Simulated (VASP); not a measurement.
Ta3Si3N, 7 atoms in the cell. The typed cell holds 7 atoms: a = 5.245 Å, b = 5.245 Å, c = 5.181 Å, α = 90.00°, β = 90.00°, γ = 120.00°. The cell was generated, and may not be a known phase.

| Property | Result |
| --- | --- |
| Program | VASP 6.6.1 |
| Task | single point |
| Functional | PBE |
| Potentials or basis | VASP PAW PBE potentials, release 64 (Ta_pv, Si, N) |
| Cutoff | 600 eV |
| k mesh | 3 × 3 × 3 |
| Occupations | gaussian, width 0.15 eV |
| Spin | no spin polarisation |
| Dipole correction | no |
| Further INCAR settings | ALGO = Normal; EDIFF = 1e-06; NBANDS = 34 |

Potentials or basis: VASP PAW PBE potentials, release 64 (Ta_pv, Si, N).

Run with:

```bash
$ cat potpaw_PBE.64/Ta_pv/POTCAR potpaw_PBE.64/Si/POTCAR potpaw_PBE.64/N/POTCAR > POTCAR
$ mpirun -np 1 vasp_std > vasp.out
```

Hardware: 1 thread of Intel Xeon 8481C (shared host).

Problem. Estimate the wall time of this run.

Solution. Wall time 33 s on 1 thread of Intel Xeon 8481C (shared host), peak memory 0.26 GiB. Counts: scf iterations 14, k points 6.
